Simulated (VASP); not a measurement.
Input of a VASP 6.6.1 run:

The input INCAR:

```
SYSTEM = CoSi2
  PREC = Accurate
  ENCUT = 520
  EDIFF = 1E-6
  ISMEAR = 0
  SIGMA = 0.1
  LREAL = Auto
  LASPH = .True.
  NELM = 60
  ALGO = Normal
  ISIF = 2
  LWAVE = .False.
  LCHARG = .True.
  LDIPOL = .True.
  IDIPOL = 3
  DIPOL = 0.5 0.5 0.492
  GGA = PE
  LELF = .True.
  LVHAR = .True.
  LVACPOTAV = .True.
  NBANDS = 56
```

KPOINTS

```
Automatic mesh
0
Gamma
  13 13 1
  0 0 0
```

POSCAR

```
CoSi2
1.0
    3.7936278800      0.0000000000      0.0000000000
    0.0000000000      3.7936278800      0.0000000000
    0.0000000000      0.0000000000     29.0712498904
Si Co
10 5
Direct
    0.5000000000      0.0000000000      0.2923850895
    0.0000000000      0.5000000000      0.2923850895
    0.0000000000      0.5000000000      0.3846583784
    0.5000000000      0.0000000000      0.3846583784
    0.5000000000      0.0000000000      0.4769316778
    0.0000000000      0.5000000000      0.4769316778
    0.0000000000      0.5000000000      0.5686795111
    0.5000000000      0.0000000000      0.5686795111
    0.5000000000      0.0000000000      0.6608308385
    0.0000000000      0.5000000000      0.6608308385
    0.5000000000      0.5000000000      0.3385217339
    0.0000000000      0.0000000000      0.4307950333
    0.5000000000      0.5000000000      0.5236247156
    0.0000000000      0.0000000000      0.6144020961
    0.5000000000      0.5000000000      0.7032055393
```

Potentials or basis: VASP PAW PBE potentials, release 64 (Si, Co).

Launch:

```bash
$ cat potpaw_PBE.64/Si/POTCAR potpaw_PBE.64/Co/POTCAR > POTCAR
$ mpirun -np 1 vasp_std > vasp.out
```

(1) Predict the largest force.

(2) Estimate the band gap on the k mesh.

## Answers

(1) 0.133 eV/Å.

(2) zero (an odd number of electrons rules out a gap without spin polarisation).

Caveat: the run has no spin polarisation.

Timing: the PBE single point behind this (15 atoms in its input) took 39 min of wall time on one MPI rank of Intel Xeon Platinum 8259CL (Skylake/Cascade Lake). The host was shared with other jobs.
